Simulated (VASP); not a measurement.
Wanted: the native input for a VASP 6.6.1 run.

```yaml
Task: single point
Functional: PBE
Potentials_or_basis: VASP PAW PBE potentials, release 64 (Mo_sv, S)
Cutoff: 520 eV
k_mesh: 12 × 12 × 2
Occupations: gaussian, width 0.02 eV
Spin: no spin polarisation
Dipole_correction: no
Further_INCAR_settings: ALGO = Normal; EDIFF = 1e-06; NBANDS = 35
```

The structure of MoS2 lies in POSCAR:

```
MoS2
1.0
    3.3124715189      0.0000000000      0.0000000000
   -1.6562357594      2.8686844847      0.0000000000
    0.0000000000      0.0000000000     14.4421240349
Mo S
2 4
Direct
    0.6666666667      0.3333333333      0.2500000000
    0.3333333333      0.6666666667      0.7500000000
    0.6666666667      0.3333333333      0.6445197080
    0.3333333333      0.6666666667      0.3554802920
    0.6666666667      0.3333333333      0.8554802920
    0.3333333333      0.6666666667      0.1445197080
```

This cell differs from its parent crystal: biaxial strain in the a-b plane: +4.0 %, then relaxed in part.

These files were run (other wordings do the same):

INCAR

```
SYSTEM = MoS2
PREC = Accurate ; ENCUT = 520
EDIFF = 1E-6 ; ISMEAR = 0
SIGMA = 0.02 ; LREAL = .FALSE.
LASPH = .TRUE. ; NELM = 100
ALGO = Normal ; ISIF = 2
LWAVE = .FALSE. ; LCHARG = .TRUE.
GGA = PE ; LELF = .TRUE.
LVHAR = .TRUE. ; NBANDS = 35
```

KPOINTS

```
regular mesh
0
G
  12 12 2
  0 0 0
```

Potentials or basis: VASP PAW PBE potentials, release 64 (Mo_sv, S).

Run with:

```sh
$ cat potpaw_PBE.64/Mo_sv/POTCAR potpaw_PBE.64/S/POTCAR > POTCAR
$ mpirun -np 1 vasp_std > vasp.out
```

It gave:

| Property | Result |
| --- | --- |
| Pressure | -5.3 GPa |
| Largest force | 0.010 eV/Å |
| Band gap on the k mesh | 0.62 eV (least direct gap 1.29 eV) |

Caveat: the cell differs from its parent crystal (biaxial strain in the a-b plane: +4.0 %, then relaxed in part); the stress differs along the axes, from -8 to -0 GPa; this functional lacks dispersion, which binds layers or chains, so the pressure and a relaxed spacing across them are unreliable.

Run time: 88 s on 1 thread of Intel(R) Xeon(R) 6975P-C (Granite Rapids), with other jobs on the host, peak memory 0.34 GiB.
